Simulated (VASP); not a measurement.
KCaF3, 5 atoms in the cell. The structure is cubic, space group Pm-3m (No. 221). The conventional cell has a = 4.348 Å, b = 4.348 Å, c = 4.348 Å, α = 90.00°, β = 90.00°, γ = 90.00°. Within 4.0 Å of K (site symmetry m-3m) lie 12 F at 3.07 Å and 8 Ca at 3.77 Å. Within 2.9 Å of Ca (site symmetry m-3m) lie 6 F at 2.17 Å. Within 2.9 Å of F (site symmetry 4/mmm) lie 2 Ca at 2.17 Å. 

| Quantity | Value |
| --- | --- |
| Program | VASP 6.6.1 |
| Task | single point |
| Functional | PBEsol |
| Potentials or basis | VASP PAW PBE potentials, release 64 (K_sv, Ca_sv, F) |
| Cutoff | 600 eV |
| k mesh | 6 × 6 × 6 |
| Occupations | gaussian, width 0.01 eV |
| Spin | no spin polarisation |
| Dipole correction | no |
| Further INCAR settings | ALGO = Normal; EDIFF = 1e-06; NBANDS = 28 |

Potentials or basis: VASP PAW PBE potentials, release 64 (K_sv, Ca_sv, F).

Launch:

```sh
$ cat potpaw_PBE.64/K_sv/POTCAR potpaw_PBE.64/Ca_sv/POTCAR potpaw_PBE.64/F/POTCAR > POTCAR
$ mpirun -np 1 vasp_std > vasp.out
```

Hardware: 1 thread of Intel Xeon 8481C, on a shared host.

Q: How long does it take, and how much memory?

A: Wall time 39 s on 1 thread of Intel Xeon 8481C (shared host), peak memory 0.23 GiB. Counts: scf iterations 13, k points 20.
